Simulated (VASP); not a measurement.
Set up this calculation in VASP 6.6.1, as the native input.

| Property | Result |
| --- | --- |
| Task | single point |
| Functional | PBE |
| Potentials or basis | VASP PAW PBE potentials, release 64 (Sc_sv, Al, N) |
| Cutoff | 600 eV |
| k mesh | 8 × 8 × 8 |
| Occupations | gaussian, width 0.01 eV |
| Spin | no spin polarisation |
| Dipole correction | no |
| Further INCAR settings | ALGO = Normal; EDIFF = 1e-06; NBANDS = 20 |

The structure of ScAlN2 lies in POSCAR:

```
ScAlN2
1.0
    1.5184655395      0.8766864880      4.9153868006
   -1.5184655395      0.8766864880      4.9153868006
    0.0000000000     -1.7533729760      4.9153868006
Sc Al N
1 1 2
Direct
    1.0000000000      0.0000000000      0.0000000000
    0.5000000000      0.5000000000      0.5000000000
    0.2433103317      0.2433103317      0.2433103317
    0.7566896683      0.7566896683      0.7566896683
```

These files were run (other wordings do the same):

INCAR

```
PREC = Accurate
ENCUT = 600
EDIFF = 1E-6
ISMEAR = 0
SIGMA = 0.01
LREAL = F
LASPH = T
NELM = 120
ALGO = Normal
ISIF = 2
LWAVE = F
LCHARG = F
GGA = PE
NBANDS = 20
GGA_COMPAT = F
```

KPOINTS

```
Automatic mesh
0
Gamma
  8 8 8
```

Potentials or basis: VASP PAW PBE potentials, release 64 (Sc_sv, Al, N).

Command:

```bash
$ cat potpaw_PBE.64/Sc_sv/POTCAR potpaw_PBE.64/Al/POTCAR potpaw_PBE.64/N/POTCAR > POTCAR
$ mpirun -np 1 vasp_std > vasp.out
```

Results of the run:

| Quantity | Value |
| --- | --- |
| Pressure | 4.1 GPa |
| Largest force | 0.023 eV/Å |
| Band gap on the k mesh | 0.74 eV (least direct gap 2.58 eV) |

Caveat: the cell stands under pressure; semilocal functionals underestimate gaps, and a narrow one can read as zero.

Run time: 4.4 min on 1 thread of Intel(R) Xeon(R) Processor (Emerald Rapids) (shared host), peak memory 0.29 GiB.
